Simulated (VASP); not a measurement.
# CaSe (P6_3/mmc) in VASP: settings compared, part 2 of 3

VASP 6.6.1. The steps go on from the part before.

## Step 3: Single point, LDA

This run uses another cell than the first one, of 24.67 Å³/atom.

INCAR reads:

```
ALGO = Normal ; EDIFF = 1E-6
ENCUT = 520 ; GGA = CA
ISIF = 2 ; ISMEAR = -1
LASPH = True ; LCHARG = False
LREAL = False ; LWAVE = False
NBANDS = 24 ; NELM = 100
PREC = Accurate ; SIGMA = 0.02
```

KPOINTS reads:

```
k-points
0
Gamma
  6 6 4
```

POSCAR reads:

```
CaSe
1.0
    4.0314844855      0.0000000000      0.0000000000
   -2.0157422427      3.4913679794      0.0000000000
    0.0000000000      0.0000000000      7.0095383150
Ca Se
2 2
Direct
    0.0000000000      0.0000000000      0.0000000000
    0.0000000000      0.0000000000      0.5000000000
    0.3333333333      0.6666666667      0.2500000000
    0.6666666667      0.3333333333      0.7500000000
```

Potentials or basis: VASP PAW LDA potentials, release 64 (Ca_sv, Se).

Run with:

```
$ cat potpaw_LDA.64/Ca_sv/POTCAR potpaw_LDA.64/Se/POTCAR > POTCAR
$ mpirun -np 1 vasp_std > vasp.out
```

OUTCAR:

```text
EDIFF = 1E-6
   ENCUT = 520
   GGA = CA
   ISIF = 2
   ISMEAR = -1
   LASPH = True
   LREAL = False
   NELM = 100
   PREC = Accurate

 ion  position               nearest neighbor table
   1  0.000  0.000  0.000-   3 2.91   4 2.91   3 2.91   4 2.91   4 2.91   3 2.91
   2  0.000  0.000  0.500-   3 2.91   4 2.91   3 2.91   4 2.91   4 2.91   3 2.91
   3  0.333  0.667  0.250-   1 2.91   2 2.91   1 2.91   2 2.91   1 2.91   2 2.91
   4  0.667  0.333  0.750-   1 2.91   2 2.91   1 2.91   2 2.91   1 2.91   2 2.91

  LATTYP: Found a hexagonal cell.
 ALAT       =     4.0314844855
 C/A-ratio  =     1.7386990674

  Lattice vectors:

 A1 = (   4.0314844855,   0.0000000000,   0.0000000000)
 A2 = (  -2.0157422427,   3.4913679794,   0.0000000000)
 A3 = (   0.0000000000,   0.0000000000,   7.0095383150)

Analysis of symmetry for initial positions (statically):
=====================================================================
 Subroutine PRICEL returns:
 Original cell was already a primitive cell.

 Routine SETGRP: Setting up the symmetry group for a
 hexagonal supercell.

 Subroutine GETGRP returns: Found 24 space group operations
 (whereof 12 operations were pure point group operations)
 out of a pool of 24 trial point group operations.

The static configuration has the point symmetry D_3d.
 The point group associated with its full space group is D_6h.

Analysis of symmetry for dynamics (positions and initial velocities):
=====================================================================
 Subroutine PRICEL returns:
 Original cell was already a primitive cell.

 Routine SETGRP: Setting up the symmetry group for a
 hexagonal supercell.

 Subroutine GETGRP returns: Found 24 space group operations
 (whereof 12 operations were pure point group operations)
 out of a pool of 24 trial point group operations.

The dynamic configuration has the point symmetry D_3d.
 The point group associated with its full space group is D_6h.

 Subroutine INISYM returns: Found 24 space group operations
 (whereof 12 operations are pure point group operations),
 and found     1 'primitive' translations

----------------------------------------------------------------------------------------

                                     Primitive cell

  volume of cell :      98.6620

  direct lattice vectors                    reciprocal lattice vectors
     4.031484486  0.000000000  0.000000000     0.248047587  0.143210341  0.000000000
    -2.015742243  3.491367979  0.000000000     0.000000000  0.286420683  0.000000000
     0.000000000  0.000000000  7.009538315     0.000000000  0.000000000  0.142662748

  length of vectors
     4.031484486  4.031484485  7.009538315     0.286420683  0.286420683  0.142662748

  position of ions in fractional coordinates (direct lattice)
     0.000000000  0.000000000  0.000000000
     0.000000000  0.000000000  0.500000000
     0.333333333  0.666666667  0.250000000
     0.666666667  0.333333333  0.750000000

  ion indices of the primitive-cell ions
   primitive index   ion index
                 1           1
                 2           2
                 3           3
                 4           4

----------------------------------------------------------------------------------------

 KPOINTS: k-points

Automatic generation of k-mesh.
 Grid dimensions read from file:
 generate k-points for:    6    6    4

 Generating k-lattice:

  Cartesian coordinates                     Fractional coordinates (reciprocal lattice)
     0.041341265  0.023868390  0.000000000     0.166666667  0.000000000  0.000000000
     0.000000000  0.047736780  0.000000000     0.000000000  0.166666667  0.000000000
     0.000000000  0.000000000  0.035665687     0.000000000  0.000000000  0.250000000

  Length of vectors
     0.047736780  0.047736780  0.035665687

  Shift w.r.t. Gamma in fractional coordinates (k-lattice)
     0.000000000  0.000000000  0.000000000

 Subroutine IBZKPT returns following result:
 ===========================================

 Found     21 irreducible k-points:

 Following reciprocal coordinates:
            Coordinates               Weight
  0.000000  0.000000  0.000000      1.000000
  0.166667  0.000000  0.000000      6.000000
  0.333333 -0.000000  0.000000      6.000000
  0.500000 -0.000000  0.000000      3.000000
  0.166667  0.166667  0.000000      6.000000
  0.333333  0.166667  0.000000     12.000000
[... 13 lines left out ...]
  0.333333  0.166667  0.500000     12.000000
  0.333333  0.333333  0.500000      2.000000
   k-points           NKPTS =     21   k-points in BZ     NKDIM =     21   number of bands    NBANDS=     24
   number of dos      NEDOS =    301   number of ions     NIONS =      4
   total plane-waves  NPLWV =  48600
   dimension x,y,z NGX =    30 NGY =   30 NGZ =   54
   dimension x,y,z NGXF=    60 NGYF=   60 NGZF=  108
   ions per type =               2   2
   NGX,Y,Z   is equivalent  to a cutoff of  12.37, 12.37, 12.81 a.u.
   NGXF,Y,Z  is equivalent  to a cutoff of  24.74, 24.74, 25.61 a.u.
 SYSTEM =  unknown system
   PREC   = accura    normal or accurate (medium, high low for compatibility)
   ISTART =      0    job   : 0-new  1-cont  2-samecut
   ICHARG =      2    charge: 1-file 2-atom 10-const
   ISPIN  =      1    spin polarized calculation?
   LNONCOLLINEAR =      F non collinear calculations
   LSORBIT =      F    spin-orbit coupling
   LASPH  =      T    aspherical Exc in radial PAW
   ENCUT  =  520.0 eV  38.22 Ry    6.18 a.u.   7.50  7.50 13.03*2*pi/ulx,y,z
   NELM   =    100;   NELMIN=  2; NELMDL= -5     # of ELM steps
   EDIFF  = 0.1E-05   stopping-criterion for ELM
   LREAL  =      F    real-space projection
   EDIFFG = 0.1E-04   stopping-criterion for IOM
   NSW    =      0    number of steps for IOM
   IBRION =     -1    ionic relax: 0-MD 1-quasi-New 2-CG
   NFREE  =      0    steps in history (QN), initial steepest desc. (CG)
   ISIF   =      2    stress and relaxation
   ISYM   =      2    0-nonsym 1-usesym 2-fastsym
   POTIM  = 0.5000    time-step for ionic-motion
   TEBEG  =    0.0;   TEEND  =   0.0 temperature during run
   PSTRESS=    0.0 pullay stress
   NELECT =      32.0000    total number of electrons
   NUPDOWN=      -1.0000    fix difference up-down
   EMIN   =  10.00;   EMAX   =-10.00  energy-range for DOS
   EFERMI =   0.00;   METHOD = LEGACY
   ISMEAR =    -1;   SIGMA  =   0.02  broadening in eV -4-tet -1-fermi 0-gaus
   EFERMI_NEDOS =   21; number of points for ismear=-14 and -15
   IALGO  =     38    algorithm
   IMIX   =      4    mixing-type and parameters
     AMIX     =   0.40;   BMIX     =  1.00
     AMIX_MAG =   1.60;   BMIX_MAG =  1.00
  volume/ion in A,a.u.               =      24.67       166.45
  Fermi-wavevector in a.u.,A,eV,Ry     =   1.124799  2.125561 17.213712  1.265172
  Thomas-Fermi vector in A             =   2.261472
   LORBIT       =      0    0 simple, 1 ext, 2 COOP (PROOUT), +10 PAW based schemes
   GGA     = CA    functional components
   LHFCALC =     F    Hartree Fock is set to
   AEXX    =    0.0000 exact exchange contribution
   IVDW    =     0    specifies the selected vdW correction
   LEPSILON=     F    determine dielectric tensor
   LRPA    =     F    only Hartree local field effects (RPA)
 non-spin polarized calculation
  energy-cutoff  :      520.00
  volume of cell :       98.66
 maximum number of plane-waves:      2714
 NGX is ok and might be reduce to    30

 number of electron      32.0000004 magnetization

 Free energy of the ion-electron system (eV)
  ---------------------------------------------------
  ext. energy  EPLUGINS =         0.00000000
  ---------------------------------------------------
  free energy    TOTEN  =       -20.86070103 eV

  energy without entropy =      -20.86070103  energy(sigma->0) =      -20.86070103

 E-fermi :   3.3687     XC(G=0):  -9.6843

 val. band max:        2.8373287650   @ k =   0.0000   0.0000   0.0000
 cond. band min:       4.7253705009   @ k =   0.5000  -0.0000   0.0000
 fundamental gap:      1.8880417359
 Fermi energy:         3.3686910051

 k-point     1 :       0.0000    0.0000    0.0000
  band No.  band energies     occupation
      1     -36.4927      2.00000
      2     -36.4696      2.00000
      3     -18.0345      2.00000
      4     -17.7981      2.00000
      5     -17.7981      2.00000
      6     -17.7670      2.00000
[... 556 lines left out ...]
     23       8.3804      0.00000
     24       8.3804      0.00000

------------------------ aborting loop because EDIFF is reached ----------------------------------------

  FORCE on cell =-STRESS in cart. coord.  units (eV):
  Direction    XX          YY          ZZ          XY          YZ          ZX
  --------------------------------------------------------------------------------------
  -------------------------------------------------------------------------------------
  Total        0.1629451      0.1629451      0.1847540      0.0000000      0.0000000      0.0000000
  in kB        2.6460727      2.6460727      3.0002294      0.0000000      0.0000000      0.0000000
  external PRESSURE =       2.7641249 kB  Pullay stress =       0.0000000 kB

 VOLUME and BASIS-vectors are now :
 -----------------------------------------------------------------------------
  energy-cutoff  :      520.00
  volume of cell :       98.66
      direct lattice vectors                 reciprocal lattice vectors
     4.031484486  0.000000000  0.000000000     0.248047587  0.143210341  0.000000000
    -2.015742243  3.491367979  0.000000000     0.000000000  0.286420683  0.000000000
     0.000000000  0.000000000  7.009538315     0.000000000  0.000000000  0.142662748

 POSITION                                       TOTAL-FORCE (eV/Angst)
 -----------------------------------------------------------------------------------
      0.00000      0.00000      0.00000        -0.000000      0.000000      0.000000
      0.00000      0.00000      3.50477        -0.000000      0.000000      0.000000
     -0.00000      2.32758      1.75238         0.000000     -0.000000     -0.000000
      2.01574      1.16379      5.25715        -0.000000      0.000000      0.000000
 -----------------------------------------------------------------------------------
    total drift:                               -0.000000      0.000000     -0.000000

  FREE ENERGIE OF THE ION-ELECTRON SYSTEM (eV)
  ---------------------------------------------------
  free  energy   TOTEN  =       -20.8607010294 eV

  energy  without entropy=      -20.8607010294  energy(sigma->0) =      -20.86070103
```

OSZICAR:

```text
N       E                     dE             d eps       ncg     rms          rms(c)
DAV:   1     0.265963387265E+03    0.26596E+03   -0.15190E+04  1008   0.125E+03
DAV:   2    -0.375732662272E+01   -0.26972E+03   -0.25692E+03  1152   0.330E+02
DAV:   3    -0.204800488218E+02   -0.16723E+02   -0.16566E+02  1696   0.718E+01
DAV:   4    -0.212584239220E+02   -0.77838E+00   -0.77597E+00  1536   0.127E+01
DAV:   5    -0.212747679966E+02   -0.16344E-01   -0.16343E-01  1448   0.153E+00    0.617E+00
DAV:   6    -0.209345821844E+02    0.34019E+00   -0.55251E-01  1280   0.286E+00    0.368E+00
DAV:   7    -0.208642289296E+02    0.70353E-01   -0.26564E-01  1384   0.256E+00    0.872E-01
DAV:   8    -0.208606629637E+02    0.35660E-02   -0.31367E-02  1496   0.900E-01    0.104E-01
DAV:   9    -0.208606360793E+02    0.26884E-04   -0.14879E-03  1296   0.250E-01    0.642E-02
DAV:  10    -0.208607009754E+02   -0.64896E-04   -0.21860E-04  1768   0.770E-02    0.190E-02
DAV:  11    -0.208607021010E+02   -0.11255E-05   -0.46492E-05  1416   0.545E-02    0.700E-03
DAV:  12    -0.208607010773E+02    0.10236E-05   -0.46757E-06  1328   0.136E-02    0.310E-03
DAV:  13    -0.208607010294E+02    0.47955E-07   -0.52643E-07   920   0.559E-03
   1 F= -.20860701E+02 E0= -.20860701E+02  d E =-.443356E-13
```

stdout:

```text
POSCAR found type information on POSCAR CaSe
 POSCAR found :  2 types and       4 ions
 scaLAPACK will be used
 LDA part: xc-table for (Slater(with rela. corr.)+CA(PZ))
 , standard interpolation
 POSCAR, INCAR and KPOINTS ok, starting setup
 FFT: planning ... GRIDC
 FFT: planning ... GRID_SOFT
 FFT: planning ... GRID
 WAVECAR not read
 entering main loop
```

Wall time 98 s (1 thread of Intel Xeon 8259CL, shared host); peak memory 0.17 GiB.

Results:

```yaml
Free_energy: -20.8607 eV
Pressure: 0.3 GPa
Band_gap_on_the_k_mesh: 1.89 eV (least direct gap 2.13 eV)
```

A k mesh can miss the band edges.

(Part 2 of 3 ends here.)
